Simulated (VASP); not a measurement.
# MgS (Fm-3m) in VASP: further runs

MgS is run at these levels: HF, r2SCANh; tasks: single point.

Program: VASP 6.6.1. These are calculated values, not measurements. Logs are shortened: lines on timing, memory, paths and dates and some standing lists are left out, and cuts for length are marked.

### 1 The cell of the first run

It takes space group Fm-3m (No. 225, cubic). Conventional cell: a = 5.203 Å, b = 5.203 Å, c = 5.203 Å, α = 90.00°, β = 90.00°, γ = 90.00°. Mg (site symmetry m-3m) has 6 S at 2.60 Å within 3.4 Å. S (site symmetry m-3m) has 6 Mg at 2.60 Å within 3.4 Å.

### 2 Single point, HF

The input, POSCAR:

```
MgS
1.0
    0.0000000000      2.6015177399      2.6015177399
    2.6015177399      0.0000000000      2.6015177399
    2.6015177399      2.6015177399      0.0000000000
Mg S
1 1
Direct
    0.0000000000      0.0000000000      0.0000000000
    0.5000000000      0.5000000000      0.5000000000
```

The input, INCAR.step1:

```
SYSTEM = MgS
  ALGO = Normal
  EDIFF = 1E-5
  ENCUT = 520
  GGA = PE
  ISIF = 2
  ISMEAR = 0
  LASPH = .TRUE.
  LREAL = .FALSE.
  LWAVE = .TRUE.
  NBANDS = 11
  NELM = 100
  PREC = Accurate
  SIGMA = 0.01
```

The input, INCAR.step2:

```
SYSTEM = MgS
  AEXX = 1.0
  AGGAC = 0.0
  ALDAC = 0.0
  ALGO = Normal
  EDIFF = 1E-7
  ENCUT = 520
  GGA = PE
  ISIF = 2
  ISMEAR = 0
  ISTART = 1
  LASPH = .TRUE.
  LCHARG = .TRUE.
  LELF = .TRUE.
  LHFCALC = .TRUE.
  LREAL = .FALSE.
  LVHAR = .TRUE.
  LWAVE = .FALSE.
  NBANDS = 11
  NELM = 100
  PREC = Accurate
  PRECFOCK = Normal
  SIGMA = 0.01
```

The input, KPOINTS:

```
k-points
0
G
  6 6 6
  0 0 0
```

Potentials or basis: VASP PAW PBE potentials, release 64 (Mg, S).

The run is started by

```console
cat potpaw_PBE.64/Mg/POTCAR potpaw_PBE.64/S/POTCAR > POTCAR
cp INCAR.step1 INCAR
mpirun -np 1 vasp_std > vasp.out
cp INCAR.step2 INCAR
mpirun -np 1 vasp_std > vasp.out
```

OUTCAR:

```text
SYSTEM = MgS
   AEXX = 1.0
   EDIFF = 1E-7
   ENCUT = 520
   GGA = PE
   ISIF = 2
   ISMEAR = 0
   ISTART = 1
   LASPH = .TRUE.
   LHFCALC = .TRUE.
   LREAL = .FALSE.
   NELM = 100
   PREC = Accurate
   PRECFOCK = Normal

 ion  position               nearest neighbor table
   1  0.000  0.000  0.000-   2 2.60   2 2.60   2 2.60   2 2.60   2 2.60   2 2.60
   2  0.500  0.500  0.500-   1 2.60   1 2.60   1 2.60   1 2.60   1 2.60   1 2.60

  LATTYP: Found a face centered cubic cell.
 ALAT       =     5.2030354798

  Lattice vectors:

 A1 = (   0.0000000000,   2.6015177399,   2.6015177399)
 A2 = (   2.6015177399,   0.0000000000,   2.6015177399)
 A3 = (   2.6015177399,   2.6015177399,   0.0000000000)

Analysis of symmetry for initial positions (statically):
=====================================================================
 Subroutine PRICEL returns:
 Original cell was already a primitive cell.

 Routine SETGRP: Setting up the symmetry group for a
 face centered cubic supercell.

 Subroutine GETGRP returns: Found 48 space group operations
 (whereof 48 operations were pure point group operations)
 out of a pool of 48 trial point group operations.

The static configuration has the point symmetry O_h .

Analysis of symmetry for dynamics (positions and initial velocities):
=====================================================================
 Subroutine PRICEL returns:
 Original cell was already a primitive cell.

 Routine SETGRP: Setting up the symmetry group for a
 face centered cubic supercell.

 Subroutine GETGRP returns: Found 48 space group operations
 (whereof 48 operations were pure point group operations)
 out of a pool of 48 trial point group operations.

The dynamic configuration has the point symmetry O_h .

 Subroutine INISYM returns: Found 48 space group operations
 (whereof 48 operations are pure point group operations),
 and found     1 'primitive' translations

----------------------------------------------------------------------------------------

                                     Primitive cell

  volume of cell :      35.2136

  direct lattice vectors                    reciprocal lattice vectors
     0.000000000  2.601517740  2.601517740    -0.192195499  0.192195499  0.192195499
     2.601517740  0.000000000  2.601517740     0.192195499 -0.192195499  0.192195499
     2.601517740  2.601517740  0.000000000     0.192195499  0.192195499 -0.192195499

  length of vectors
     3.679101671  3.679101671  3.679101671     0.332892369  0.332892369  0.332892369

  position of ions in fractional coordinates (direct lattice)
     0.000000000  0.000000000  0.000000000
     0.500000000  0.500000000  0.500000000

  ion indices of the primitive-cell ions
   primitive index   ion index
                 1           1
                 2           2

----------------------------------------------------------------------------------------

 KPOINTS: k-points

Automatic generation of k-mesh.
 Grid dimensions read from file:
 generate k-points for:    6    6    6

 Generating k-lattice:

  Cartesian coordinates                     Fractional coordinates (reciprocal lattice)
    -0.032032583  0.032032583  0.032032583     0.166666667  0.000000000  0.000000000
     0.032032583 -0.032032583  0.032032583     0.000000000  0.166666667  0.000000000
     0.032032583  0.032032583 -0.032032583     0.000000000  0.000000000  0.166666667

  Length of vectors
     0.055482062  0.055482062  0.055482062

  Shift w.r.t. Gamma in fractional coordinates (k-lattice)
     0.000000000  0.000000000  0.000000000

 Subroutine IBZKPT returns following result:
 ===========================================

 Found     16 irreducible k-points:

 Following reciprocal coordinates:
            Coordinates               Weight
  0.000000  0.000000  0.000000      1.000000
  0.166667  0.000000  0.000000      8.000000
  0.333333  0.000000  0.000000      8.000000
  0.500000  0.000000  0.000000      4.000000
  0.166667  0.166667  0.000000      6.000000
  0.333333  0.166667  0.000000     24.000000
[... 8 lines left out ...]
 -0.333333  0.333333  0.166667     24.000000
 -0.333333  0.500000  0.166667     12.000000
   k-points           NKPTS =     16   k-points in BZ     NKDIM =    216   number of bands    NBANDS=     11
   number of dos      NEDOS =    301   number of ions     NIONS =      2
   total plane-waves  NPLWV =  21952
   dimension x,y,z NGX =    28 NGY =   28 NGZ =   28
   dimension x,y,z NGXF=    56 NGYF=   56 NGZF=   56
   ions per type =               1   1
   NGX,Y,Z   is equivalent  to a cutoff of  12.65, 12.65, 12.65 a.u.
   NGXF,Y,Z  is equivalent  to a cutoff of  25.30, 25.30, 25.30 a.u.
 SYSTEM =  MgS
   PREC   = accura    normal or accurate (medium, high low for compatibility)
   ISTART =      1    job   : 0-new  1-cont  2-samecut
   ICHARG =      0    charge: 1-file 2-atom 10-const
   ISPIN  =      1    spin polarized calculation?
   LNONCOLLINEAR =      F non collinear calculations
   LSORBIT =      F    spin-orbit coupling
   LASPH  =      T    aspherical Exc in radial PAW
   ENCUT  =  520.0 eV  38.22 Ry    6.18 a.u.   6.84  6.84  6.84*2*pi/ulx,y,z
   NELM   =    100;   NELMIN=  2; NELMDL=  0     # of ELM steps
   EDIFF  = 0.1E-06   stopping-criterion for ELM
   LREAL  =      F    real-space projection
   EDIFFG = 0.1E-05   stopping-criterion for IOM
   NSW    =      0    number of steps for IOM
   IBRION =     -1    ionic relax: 0-MD 1-quasi-New 2-CG
   NFREE  =      0    steps in history (QN), initial steepest desc. (CG)
   ISIF   =      2    stress and relaxation
   ISYM   =      3    0-nonsym 1-usesym 2-fastsym
   POTIM  = 0.5000    time-step for ionic-motion
   TEBEG  =    0.0;   TEEND  =   0.0 temperature during run
   PSTRESS=    0.0 pullay stress
   NELECT =       8.0000    total number of electrons
   NUPDOWN=      -1.0000    fix difference up-down
   EMIN   =  10.00;   EMAX   =-10.00  energy-range for DOS
   EFERMI =   0.00;   METHOD = LEGACY
   ISMEAR =     0;   SIGMA  =   0.01  broadening in eV -4-tet -1-fermi 0-gaus
   EFERMI_NEDOS =   21; number of points for ismear=-14 and -15
   IALGO  =     38    algorithm
   IMIX   =      1    mixing-type and parameters
     AMIX     =   0.40;   BMIX     =  1.00
     AMIX_MAG =   1.60;   BMIX_MAG =  1.00
  volume/ion in A,a.u.               =      17.61       118.82
  Fermi-wavevector in a.u.,A,eV,Ry     =   0.998929  1.887702 13.576703  0.997860
  Thomas-Fermi vector in A             =   2.131185
   LORBIT       =      0    0 simple, 1 ext, 2 COOP (PROOUT), +10 PAW based schemes
   GGA     = PE    functional components
   LHFCALC =     T    Hartree Fock is set to
   PRECFOCK=normal    Normal, Fast or Accurate (Low or Medium for compatibility)
   ENCUT4O =  -1.0   cutoff for four orbital integrals eV
   NKREDX  =     1    reduce k-point grid by
   NKREDY  =     1    reduce k-point grid by
   NKREDZ  =     1    reduce k-point grid by
   AEXX    =    1.0000 exact exchange contribution
   HFSCREEN=    0.0000 screening length (either q_TF or 0.3 A-1)
   HFSCREENC=   0.0000 screening length for correlation (either q_TF or 0.3 A-1)
   ENCUTFOCK=  -1.0 apply spherical cutoff to Coloumb kernel
   IVDW    =     0    specifies the selected vdW correction
   LEPSILON=     F    determine dielectric tensor
   LRPA    =     F    only Hartree local field effects (RPA)
 non-spin polarized calculation
 Gauss-broadening in eV      SIGMA  =   0.01
  energy-cutoff  :      520.00
  volume of cell :       35.21
 maximum number of plane-waves:       960
  NGX = 24; NGY = 24; NGZ = 24

 number of electron       8.0000000 magnetization

 Free energy of the ion-electron system (eV)
  ---------------------------------------------------
  ext. energy  EPLUGINS =         0.00000000
  ---------------------------------------------------
  free energy    TOTEN  =       -14.29156960 eV

  energy without entropy =      -14.29156960  energy(sigma->0) =      -14.29156960

 E-fermi :   0.7676     XC(G=0):   0.0000

 val. band max:        0.7185741666   @ k =   0.0000   0.0000   0.0000
 cond. band min:      10.8821200290   @ k =   0.5000   0.5000   0.0000
 fundamental gap:     10.1635458624
 Fermi energy:         0.7676376459

 k-point     1 :       0.0000    0.0000    0.0000
  band No.  band energies     occupation
      1     -17.0457      2.00000
      2       0.7186      2.00000
      3       0.7186      2.00000
      4       0.7186      2.00000
      5      12.3991      0.00000
      6      16.7156      0.00000
      7      16.7156      0.00000
      8      16.7156      0.00000
      9      19.7496      0.00000
     10      19.7496      0.00000
     11      21.7762      0.00000

 k-point     2 :       0.1667    0.0000    0.0000
  band No.  band energies     occupation
      1     -16.6893      2.00000
      2      -1.2546      2.00000
      3       0.4958      2.00000
      4       0.4958      2.00000
      5      13.5113      0.00000
      6      16.5156      0.00000
      7      17.0909      0.00000
      8      17.0909      0.00000
      9      18.9122      0.00000
     10      18.9122      0.00000
     11      22.1936      0.00000

 k-point     3 :       0.3333    0.0000    0.0000
  band No.  band energies     occupation
      1     -15.8332      2.00000
      2      -4.3134      2.00000
      3       0.0969      2.00000
      4       0.0969      2.00000
      5      13.2039      0.00000
      6      16.1224      0.00000
      7      16.1224      0.00000
      8      19.1379      0.00000
      9      21.1077      0.00000
     10      21.1077      0.00000
     11      21.1195      0.00000
[... 155 lines left out ...]
 k-point    15 :      -0.3333    0.3333    0.1667
  band No.  band energies     occupation
      1     -14.8731      2.00000
      2      -4.4579      2.00000
      3      -2.8513      2.00000
      4      -1.2980      2.00000
      5      13.8563      0.00000
      6      15.4516      0.00000
      7      17.8781      0.00000
      8      18.2010      0.00000
      9      22.0091      0.00000
     10      24.1947      0.00000
     11      26.2215      0.00000

 k-point    16 :      -0.3333    0.5000    0.1667
  band No.  band energies     occupation
      1     -14.7297      2.00000
      2      -4.3092      2.00000
      3      -2.6907      2.00000
      4      -2.0582      2.00000
      5      12.7705      0.00000
      6      14.6756      0.00000
      7      18.5542      0.00000
      8      19.2652      0.00000
      9      24.1451      0.00000
     10      25.4215      0.00000
     11      25.9660      0.00000

------------------------ aborting loop because EDIFF is reached ----------------------------------------

  FORCE on cell =-STRESS in cart. coord.  units (eV):
  Direction    XX          YY          ZZ          XY          YZ          ZX
  --------------------------------------------------------------------------------------
  -------------------------------------------------------------------------------------
  Total        0.7723718      0.7723718      0.7723718     -0.0000000      0.0000000     -0.0000000
  in kB       35.1420117     35.1420117     35.1420117     -0.0000000      0.0000000     -0.0000000
  external PRESSURE =      35.1420117 kB  Pullay stress =       0.0000000 kB

 VOLUME and BASIS-vectors are now :
 -----------------------------------------------------------------------------
  energy-cutoff  :      520.00
  volume of cell :       35.21
      direct lattice vectors                 reciprocal lattice vectors
     0.000000000  2.601517740  2.601517740    -0.192195499  0.192195499  0.192195499
     2.601517740  0.000000000  2.601517740     0.192195499 -0.192195499  0.192195499
     2.601517740  2.601517740  0.000000000     0.192195499  0.192195499 -0.192195499

 POSITION                                       TOTAL-FORCE (eV/Angst)
 -----------------------------------------------------------------------------------
      0.00000      0.00000      0.00000         0.000000     -0.000000     -0.000000
      2.60152      2.60152      2.60152        -0.000000      0.000000      0.000000
 -----------------------------------------------------------------------------------
    total drift:                                0.000000      0.000000      0.000000

  FREE ENERGIE OF THE ION-ELECTRON SYSTEM (eV)
  ---------------------------------------------------
  free  energy   TOTEN  =       -14.2915696048 eV

  energy  without entropy=      -14.2915696048  energy(sigma->0) =      -14.29156960
```

Run time: 19 min. Hardware: 1 thread of Intel Xeon Platinum 8375C at 2.90GHz (Ice Lake), shared host; peak memory 0.18 GiB.

What came out:

```yaml
Free_energy: -14.2916 eV
Pressure: 3.5 GPa
Band_gap_on_the_k_mesh: 10.16 eV (least direct gap 11.68 eV)
```

Caveat: the cell stands under pressure; the PAW data sets were made with another functional, which shifts forces and pressure a little. A k mesh can miss the band edges.

(Continued in part 2 of 2.)
